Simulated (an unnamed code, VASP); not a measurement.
Two plane-wave programs on TaSi2

```
Ta Si
1.0
     2.10682    1.21638    3.34297
    -2.10682    1.21638    3.34297
     0.00000   -2.43275    3.34297
Ta Si
1 2
Direct
  0.50000 0.50000 0.50000
  0.25144 0.25144 0.25144
  0.74856 0.74856 0.74856
```

Alike in both runs: task single point; functional PBE; k mesh 6 × 6 × 6; occupations gaussian, width 0.1 eV; no spin polarisation.

|  | VASP | unnamed code |
| --- | --- | --- |
| version | VASP 6.6.1 | unnamed code |
| potentials or method | VASP PAW PBE potentials, release 64 (Ta_pv, Si) | scalar-relativistic, plane waves, PAW |
| plane-wave cutoff (eV) | 520 | 420 |
| valence electrons in the cell | 19 | 21 |

|  | VASP | unnamed code | unnamed code less VASP |
| --- | --- | --- | --- |
| gap on the k mesh at the Fermi level (eV) | none | none | - |
| pressure (GPa) | 10.9 | 10.8 | -0.11 |
| traceless stress, the component that is largest in VASP (GPa) | 5.87 | 5.84 | -0.022 |
| rms of the force components (eV/Å) | 0.308 | 0.307 | -0.0012 |

Atom by atom the forces differ by 0.001 eV/Å (rms over components). A gap of «none» marks a metal or a gap that the smearing closes. VASP's potentials hold 19 valence electrons a cell and the unnamed code's 21, so a difference there can come from the potentials and not from the codes.

Spin-orbit coupling is off throughout.

Run times:

- unnamed code: 0.77 s of wall time on 1 thread of an Intel Xeon 6975P-C (Granite Rapids), started by `dft run input.yaml --threads 1 --pin off --max-ram 2560MiB --backend cpu --events-out ev --progress --plain --runs-dir out`.

Each run was timed once on a host shared with other jobs, which can slow it. A time includes anything else that the run computed. The unnamed code was a development build. These times show the scale of the cost.
